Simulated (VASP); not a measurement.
## NaH: relaxation of cell and atoms with revPBE+D4

Crystal: NaH.

```
CELL_PARAMETERS angstrom
0.00000 2.44000 2.44000
2.44000 0.00000 2.44000
2.44000 2.44000 0.00000
ATOMIC_POSITIONS crystal
Na 0.00000 0.00000 0.00000
H 0.50000 0.50000 0.50000
```

```yaml
Program: VASP 6.6.1
Task: relaxation of cell and atoms
Functional: revPBE
Dispersion: D4
Potentials_or_basis: VASP PAW PBE potentials, release 64 (Na_pv, H)
Cutoff: 500 eV
k_mesh: 7 × 7 × 7
Occupations: gaussian, width 0.01 eV
Spin: no spin polarisation
Target_pressure: 10 GPa
Dipole_correction: no
Further_INCAR_settings: ALGO = Normal; EDIFF = 1e-07; IBRION = 2; EDIFFG = -0.01; NSW = 80; ISIF = 3
```

```json
{
 "Relaxed volume": "10.75 Å³/atom",
 "Relaxed cell": "a = 3.121 Å, b = 3.121 Å, c = 3.121 Å, α = 60.00°, β = 60.00°, γ = 60.00°",
 "Space group after relaxing (to 0.1 Å)": "Fm-3m (No. 225)",
 "Energy change on relaxing (the run minimises the enthalpy)": "+85.0 meV/atom",
 "Ionic steps": "5",
 "Pressure after relaxing": "9.9 GPa",
 "Band gap on the k mesh": "4.99 eV (least direct gap 5.68 eV)",
 "Dispersion energy per atom": "-0.145 eV"
}
```

The path:
```csv
step,energy change (eV),largest force (eV/Å),pressure (GPa),volume (Å³)
1,0.0000,0.0000,-0.53,29.05
2,0.0266,0.0000,3.16,25.22
3,0.1208,0.0000,7.86,22.38
4,0.1787,0.0000,10.26,21.35
5,0.1700,0.0000,9.89,21.49
```

Final structure:
```cif
data_structure
_symmetry_space_group_name_H-M 'P 1'
_symmetry_Int_Tables_number 1
_cell_length_a 3.1208
_cell_length_b 3.1208
_cell_length_c 3.1208
_cell_angle_alpha 60.000
_cell_angle_beta 60.000
_cell_angle_gamma 60.000
_cell_volume 21.49
loop_
_atom_site_label
_atom_site_type_symbol
_atom_site_fract_x
_atom_site_fract_y
_atom_site_fract_z
_atom_site_occupancy
Na1 Na 0.00000 0.00000 0.00000 1
H1 H 0.50000 0.50000 0.50000 1
```

Levels at points of the mesh, in eV from the valence-band top:
```csv
k point,band 2,band 3,band 4,band 5,band 6,band 7
"(0.00, 0.00, 0.00)",-21.58,-21.58,-4.25,13.24,18.06,18.06
```

Wall time 29 s on 1 thread of Intel(R) Xeon(R) Platinum 8259CL CPU @ 2.50GHz (Skylake/Cascade Lake), with other jobs on the host, peak memory 0.15 GiB.

Caveat: the cell is relaxed towards a set pressure, so the run minimises the enthalpy, not the energy; the volume moved by over 15 % at a fixed basis, so the end points are rough; the PAW data sets were made with another functional, which shifts forces and pressure a little; an odd mesh through Γ misses points on the zone boundary, where band edges can lie.
